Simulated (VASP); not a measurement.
A run of VASP 6.6.1 is set up as follows.

INCAR

```
SYSTEM = TiAl2
PREC = Accurate
ENCUT = 520
EDIFF = 1E-6
ISMEAR = 0
SIGMA = 0.1
LREAL = .False.
LASPH = .True.
NELM = 100
ALGO = Normal
ISIF = 2
LWAVE = .False.
LCHARG = .False.
GGA = PS
NBANDS = 27
```

Contents of KPOINTS:

```
regular mesh
0
Gamma
  1 1 1
  0 0 0
```

Contents of POSCAR:

```
TiAl2
1.0
    1.9867915778     -5.9691929361      0.0021354797
    2.0411216255      5.9869778689      0.0550771964
    0.0582589234      0.0176473848      4.1238670175
Ti Al
2 4
Direct
    0.6530810729      0.3572978994      0.0026407882
    0.3501598926      0.6465156491      0.0070038384
    0.0092213345      0.0099272757      0.0186379063
    0.8202782781      0.1715917735      0.5079580568
    0.1578646697      0.8280382120      0.5059967050
    0.4933251039      0.4923950543      0.4865820119
```

Potentials or basis: VASP PAW PBE potentials, release 64 (Ti_sv, Al).

The run is started by

```bash
$ cat potpaw_PBE.64/Ti_sv/POTCAR potpaw_PBE.64/Al/POTCAR > POTCAR
$ mpirun -np 1 vasp_gam > vasp.out
```

Question: What does it give for the largest force?

Answer: 2.066 eV/Å.

Question: What does it give for the pressure?

Answer: -3.8 GPa.

Forces on the atoms (eV/Å):
```
Ti  -0.217  1.915  0.079
Ti   0.148 -1.692 -0.319
Al  -0.237 -0.111 -0.325
Al   0.091  1.871 -0.069
Al   0.133 -2.061 -0.030
Al   0.083  0.079  0.663
```

Caveat: the k points lie up to 1.64 Å⁻¹ apart, too coarse for converged energies, forces and pressures; the PAW data sets were made with another functional, which shifts forces and pressure a little.

Timing: the PBEsol single point behind this (6 atoms in its input) needed 7 s of wall time on one MPI rank of AMD EPYC 9R45 (Zen 5). The host was shared with other jobs, which can slow a run.
